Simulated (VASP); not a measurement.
# ZrSb4S3 (C2/m) in VASP: single point with PBE

Aim: the single point of ZrSb4S3 with PBE.

All numbers are computed with VASP 6.6.1; they aren't measurements. Logs are shortened: lines on timing, memory, paths and dates and some standing lists are left out, and cuts for length are marked.

### Step 1. The cell of the first run

The structure is monoclinic, space group C2/m (No. 12). Conventional cell: a = 5.977 Å, b = 16.095 Å, c = 5.070 Å, α = 90.00°, β = 120.24°, γ = 90.00°. Zr (site symmetry 2/m) has 4 S at 2.51 to 2.53 Å and 4 Sb at 3.39 Å within 3.4 Å. Within 4.1 Å of Sb (site symmetry 2) lie 5 S at 3.13 to 3.95 Å and 3 Sb at 3.18 to 3.28 Å and 2 Zr at 3.39 Å. Sb (site symmetry -1) has 2 S at 2.67 Å and 4 Sb at 2.99 to 3.28 Å within 3.5 Å. Within 3.3 Å of S (site symmetry 2) lie 1 Zr at 2.51 Å and 4 Sb at 2.67 to 3.13 Å. S (site symmetry 2/m) has 2 Zr at 2.53 Å and 4 Sb at 3.20 Å within 3.3 Å.

### Step 2. Single point, PBE

INCAR reads:

```
SYSTEM = ZrSb4S3
PREC = Accurate ; ENCUT = 520
EDIFF = 1E-7 ; ISMEAR = 0
SIGMA = 0.1 ; LREAL = .FALSE.
LASPH = .TRUE. ; NELM = 100
ALGO = Normal ; ISIF = 2
LWAVE = .FALSE. ; LCHARG = .TRUE.
GGA = PE ; LELF = .TRUE.
LVHAR = .TRUE. ; NBANDS = 35
```

KPOINTS reads:

```
regular mesh
0
G
  6 6 8
  0 0 0
```

POSCAR reads:

```
ZrSb4S3
1.0
    2.9884318453     -8.0473875179     -0.0025615381
    2.9884318453      8.0473875179     -0.0025615381
   -2.5496237263      0.0000000000      4.3818625926
Zr Sb S
1 4 3
Direct
    0.0000000000      0.0000000000      0.0000000000
    0.4011749183      0.5988250817      0.0000000000
    0.5988250817      0.4011749183      0.0000000000
    0.0000000000      0.5000000000      0.5000000000
    0.5000000000      0.0000000000      0.5000000000
    0.1557907567      0.8442092433      0.0000000000
    0.8442092433      0.1557907567      0.0000000000
    0.0000000000      0.0000000000      0.5000000000
```

Potentials or basis: VASP PAW PBE potentials, release 64 (Zr_sv, Sb, S).

The run is started by

```sh
$ cat potpaw_PBE.64/Zr_sv/POTCAR potpaw_PBE.64/Sb/POTCAR potpaw_PBE.64/S/POTCAR > POTCAR
$ mpirun -np 1 vasp_std > vasp.out
```

OUTCAR:

```text
SYSTEM = ZrSb4S3
   PREC = Accurate
   ENCUT = 520
   EDIFF = 1E-7
   ISMEAR = 0
   LREAL = .FALSE.
   LASPH = .TRUE.
   NELM = 100
   ISIF = 2
   GGA = PE

 ion  position               nearest neighbor table
   1  0.000  0.000  0.000-   6 2.51   7 2.51   8 2.53   8 2.53   3 3.39   2 3.39   3 3.39   2 3.39

   2  0.401  0.599  0.000-   7 3.13   7 3.13   3 3.18   8 3.20   8 3.20   5 3.28   4 3.28   1 3.39
                             1 3.39
   3  0.599  0.401  0.000-   6 3.13   6 3.13   2 3.18   8 3.20   8 3.20   4 3.28   5 3.28   1 3.39
                             1 3.39
   4  0.000  0.500  0.500-   6 2.67   7 2.67   5 2.99   5 2.99   2 3.28   3 3.28
   5  0.500  0.000  0.500-   7 2.67   6 2.67   4 2.99   4 2.99   3 3.28   2 3.28
   6  0.156  0.844  0.000-   1 2.51   5 2.67   4 2.67   3 3.13   3 3.13
   7  0.844  0.156  0.000-   1 2.51   4 2.67   5 2.67   2 3.13   2 3.13
   8  0.000  0.000  0.500-   1 2.53   1 2.53   3 3.20   2 3.20   3 3.20   2 3.20

  LATTYP: Found a base centered monoclinic cell.
 ALAT       =     5.9768658862
 B/A-ratio  =     2.6928452708
 C/A-ratio  =     0.8482112776
 COS(beta)  =    -0.5036602528

  Lattice vectors:

 A1 = (   2.9884318453,  -8.0473875179,  -0.0025615381)
 A2 = (   2.9884318453,   8.0473875179,  -0.0025615381)
 A3 = (  -2.5496237263,   0.0000000000,   4.3818625926)

Analysis of symmetry for initial positions (statically):
=====================================================================
 Subroutine PRICEL returns:
 Original cell was already a primitive cell.

 Routine SETGRP: Setting up the symmetry group for a
 base centered monoclinic supercell.

 Subroutine GETGRP returns: Found  4 space group operations
 (whereof  4 operations were pure point group operations)
 out of a pool of  4 trial point group operations.

The static configuration has the point symmetry C_2h.

Analysis of symmetry for dynamics (positions and initial velocities):
=====================================================================
 Subroutine PRICEL returns:
 Original cell was already a primitive cell.

 Routine SETGRP: Setting up the symmetry group for a
 base centered monoclinic supercell.

 Subroutine GETGRP returns: Found  4 space group operations
 (whereof  4 operations were pure point group operations)
 out of a pool of  4 trial point group operations.

The dynamic configuration has the point symmetry C_2h.

 Subroutine INISYM returns: Found  4 space group operations
 (whereof  4 operations are pure point group operations),
 and found     1 'primitive' translations

----------------------------------------------------------------------------------------

                                     Primitive cell

  volume of cell :     210.6543

  direct lattice vectors                    reciprocal lattice vectors
     2.988431845 -8.047387518 -0.002561538     0.167395317 -0.062131965  0.097400378
     2.988431845  8.047387518 -0.002561538     0.167395317  0.062131965  0.097400378
    -2.549623726  0.000000000  4.381862593     0.000195711  0.000000000  0.228327331

  length of vectors
     8.584356547  8.584356547  5.069645049     0.203392248  0.203392248  0.228327415

  position of ions in fractional coordinates (direct lattice)
     0.000000000  0.000000000  0.000000000
     0.401174918  0.598825082  0.000000000
     0.598825082  0.401174918  0.000000000
     1.000000000  0.500000000  0.500000000
     0.500000000  1.000000000  0.500000000
     0.155790757  0.844209243  0.000000000
     0.844209243  0.155790757  0.000000000
     0.000000000  0.000000000  0.500000000

  ion indices of the primitive-cell ions
   primitive index   ion index
                 1           1
                 2           2
                 3           3
                 4           4
                 5           5
                 6           6
                 7           7
                 8           8

----------------------------------------------------------------------------------------

 KPOINTS: regular mesh

Automatic generation of k-mesh.
 Grid dimensions read from file:
 generate k-points for:    6    6    8

 Generating k-lattice:

  Cartesian coordinates                     Fractional coordinates (reciprocal lattice)
     0.027899219 -0.010355328  0.016233396     0.166666667  0.000000000  0.000000000
     0.027899219  0.010355328  0.016233396     0.000000000  0.166666667  0.000000000
     0.000024464  0.000000000  0.028540916     0.000000000  0.000000000  0.125000000

  Length of vectors
     0.033898708  0.033898708  0.028540927

  Shift w.r.t. Gamma in fractional coordinates (k-lattice)
     0.000000000  0.000000000  0.000000000

 Subroutine IBZKPT returns following result:
 ===========================================

 Found     89 irreducible k-points:

 Following reciprocal coordinates:
            Coordinates               Weight
  0.000000  0.000000  0.000000      1.000000
  0.166667 -0.000000  0.000000      4.000000
  0.333333 -0.000000  0.000000      4.000000
  0.500000 -0.000000  0.000000      2.000000
  0.166667  0.166667  0.000000      2.000000
  0.333333  0.166667  0.000000      4.000000
[... 16 lines left out ...]
 -0.333333  0.166667  0.125000      4.000000
 -0.166667  0.166667  0.125000      4.000000
 [... further k-points ...]
   k-points           NKPTS =     89   k-points in BZ     NKDIM =     89   number of bands    NBANDS=     35
   number of dos      NEDOS =    301   number of ions     NIONS =      8
   total plane-waves  NPLWV = 163840
   dimension x,y,z NGX =    64 NGY =   64 NGZ =   40
   dimension x,y,z NGXF=   128 NGYF=  128 NGZF=   80
   ions per type =               1   4   3
   NGX,Y,Z   is equivalent  to a cutoff of  12.39, 12.39, 13.12 a.u.
   NGXF,Y,Z  is equivalent  to a cutoff of  24.79, 24.79, 26.23 a.u.
 SYSTEM =  ZrSb4S3
   PREC   = accura    normal or accurate (medium, high low for compatibility)
   ISTART =      0    job   : 0-new  1-cont  2-samecut
   ICHARG =      2    charge: 1-file 2-atom 10-const
   ISPIN  =      1    spin polarized calculation?
   LNONCOLLINEAR =      F non collinear calculations
   LSORBIT =      F    spin-orbit coupling
   LASPH  =      T    aspherical Exc in radial PAW
   ENCUT  =  520.0 eV  38.22 Ry    6.18 a.u.  15.96 15.96  9.43*2*pi/ulx,y,z
   NELM   =    100;   NELMIN=  2; NELMDL= -5     # of ELM steps
   EDIFF  = 0.1E-06   stopping-criterion for ELM
   LREAL  =      F    real-space projection
   EDIFFG = 0.1E-05   stopping-criterion for IOM
   NSW    =      0    number of steps for IOM
   IBRION =     -1    ionic relax: 0-MD 1-quasi-New 2-CG
   NFREE  =      0    steps in history (QN), initial steepest desc. (CG)
   ISIF   =      2    stress and relaxation
   ISYM   =      2    0-nonsym 1-usesym 2-fastsym
   POTIM  = 0.5000    time-step for ionic-motion
   TEBEG  =    0.0;   TEEND  =   0.0 temperature during run
   PSTRESS=    0.0 pullay stress
   NELECT =      50.0000    total number of electrons
   NUPDOWN=      -1.0000    fix difference up-down
   EMIN   =  10.00;   EMAX   =-10.00  energy-range for DOS
   EFERMI =   0.00;   METHOD = LEGACY
   ISMEAR =     0;   SIGMA  =   0.10  broadening in eV -4-tet -1-fermi 0-gaus
   EFERMI_NEDOS =   21; number of points for ismear=-14 and -15
   IALGO  =     38    algorithm
   IMIX   =      4    mixing-type and parameters
     AMIX     =   0.40;   BMIX     =  1.00
     AMIX_MAG =   1.60;   BMIX_MAG =  1.00
  volume/ion in A,a.u.               =      26.33       177.70
  Fermi-wavevector in a.u.,A,eV,Ry     =   1.013619  1.915462 13.978943  1.027423
  Thomas-Fermi vector in A             =   2.146798
   LORBIT       =      0    0 simple, 1 ext, 2 COOP (PROOUT), +10 PAW based schemes
   GGA     = PE    functional components
   LHFCALC =     F    Hartree Fock is set to
   AEXX    =    0.0000 exact exchange contribution
   IVDW    =     0    specifies the selected vdW correction
   LEPSILON=     F    determine dielectric tensor
   LRPA    =     F    only Hartree local field effects (RPA)
 non-spin polarized calculation
 Gauss-broadening in eV      SIGMA  =   0.10
  energy-cutoff  :      520.00
  volume of cell :      210.65
 maximum number of plane-waves:      5716
   NGX = 31   NGY = 31   NGZ = 19

 number of electron      50.0000000 magnetization

 Free energy of the ion-electron system (eV)
  ---------------------------------------------------
  ext. energy  EPLUGINS =         0.00000000
  ---------------------------------------------------
  free energy    TOTEN  =       -39.15967841 eV

  energy without entropy =      -39.13616870  energy(sigma->0) =      -39.14792356

 E-fermi :   6.5094     XC(G=0):  -9.5801

 val. band max:        6.5091955010   @ k =  -0.1667  -0.3333   0.1250
 cond. band min:       6.5117923227   @ k =   0.3333   0.1667   0.1250
 fundamental gap:      0.0025968217
 Fermi energy:         6.5093881081

 k-point     1 :       0.0000    0.0000    0.0000
  band No.  band energies     occupation
      1     -43.4062      2.00000
      2     -21.4970      2.00000
      3     -21.4723      2.00000
      4     -21.3965      2.00000
      5      -7.6429      2.00000
      6      -6.6177      2.00000
[... 27 lines left out ...]
     34       9.5664      0.00000
     35       9.9300      0.00000

 k-point     2 :       0.1667   -0.0000    0.0000
  band No.  band energies     occupation
      1     -43.4062      2.00000
      2     -21.4971      2.00000
      3     -21.4722      2.00000
      4     -21.3968      2.00000
      5      -7.5563      2.00000
      6      -6.6727      2.00000
[... 27 lines left out ...]
     34       9.2247      0.00000
     35      10.1384      0.00000
[... 796 lines left out ...]
     34       9.5912      0.00000
     35      10.4071      0.00000

 k-point    24 :      -0.1667    0.1667    0.1250
  band No.  band energies     occupation
      1     -43.4062      2.00000
      2     -21.4991      2.00000
      3     -21.4722      2.00000
      4     -21.3972      2.00000
      5      -7.5292      2.00000
      6      -6.7436      2.00000
[... 27 lines left out ...]
     34       9.5288      0.00000
     35      10.2846      0.00000

 [... further k-points ...]

------------------------ aborting loop because EDIFF is reached ----------------------------------------

  FORCE on cell =-STRESS in cart. coord.  units (eV):
  Direction    XX          YY          ZZ          XY          YZ          ZX
  --------------------------------------------------------------------------------------
  -------------------------------------------------------------------------------------
  Total       -0.1067867     -0.1205391     -0.1090805      0.0000000      0.0000000     -0.0198406
  in kB       -0.8121895     -0.9167866     -0.8296356      0.0000000      0.0000000     -0.1509019
  external PRESSURE =      -0.8528705 kB  Pullay stress =       0.0000000 kB

 VOLUME and BASIS-vectors are now :
 -----------------------------------------------------------------------------
  energy-cutoff  :      520.00
  volume of cell :      210.65
      direct lattice vectors                 reciprocal lattice vectors
     2.988431845 -8.047387518 -0.002561538     0.167395317 -0.062131965  0.097400378
     2.988431845  8.047387518 -0.002561538     0.167395317  0.062131965  0.097400378
    -2.549623726  0.000000000  4.381862593     0.000195711  0.000000000  0.228327331

 POSITION                                       TOTAL-FORCE (eV/Angst)
 -----------------------------------------------------------------------------------
      0.00000      0.00000      0.00000         0.000000      0.000000      0.000000
      2.98843      1.59057     -0.00256        -0.000000     -0.000421      0.000000
      2.98843     -1.59057     -0.00256        -0.000000      0.000421      0.000000
      0.21940      4.02369      2.18965         0.000000      0.000000      0.000000
      0.21940     -4.02369      2.18965         0.000000      0.000000      0.000000
      2.98843      5.53997     -0.00256        -0.000000     -0.010474     -0.000000
      2.98843     -5.53997     -0.00256         0.000000      0.010474      0.000000
     -1.27481      0.00000      2.19093         0.000000      0.000000      0.000000
 -----------------------------------------------------------------------------------
    total drift:                                0.000000      0.000000     -0.000000

  FREE ENERGIE OF THE ION-ELECTRON SYSTEM (eV)
  ---------------------------------------------------
  free  energy   TOTEN  =       -39.1596784136 eV

  energy  without entropy=      -39.1361687043  energy(sigma->0) =      -39.14792356
```

Run time: 20 min. Hardware: 1 thread of Oxide Virtual Turin-like, shared host; peak memory 0.77 GiB.

Results:

| Property | Result |
| --- | --- |
| Free energy | -39.1597 eV |
| Pressure | -0.1 GPa |
| Largest force | 0.010 eV/Å |
| Band gap on the k mesh | zero (bands 25 and 26 overlap by 0.80 eV) |

Forces in eV/Å, atoms in the order of the input:
```
Zr   0.000  0.000  0.000
Sb   0.000  0.000  0.000
Sb   0.000  0.000  0.000
Sb   0.000  0.000  0.000
Sb   0.000  0.000  0.000
S    0.000 -0.010  0.000
S    0.000  0.010  0.000
S    0.000  0.000  0.000
```

Caveat: spin-orbit coupling is left out, which moves the levels of the heavy elements.
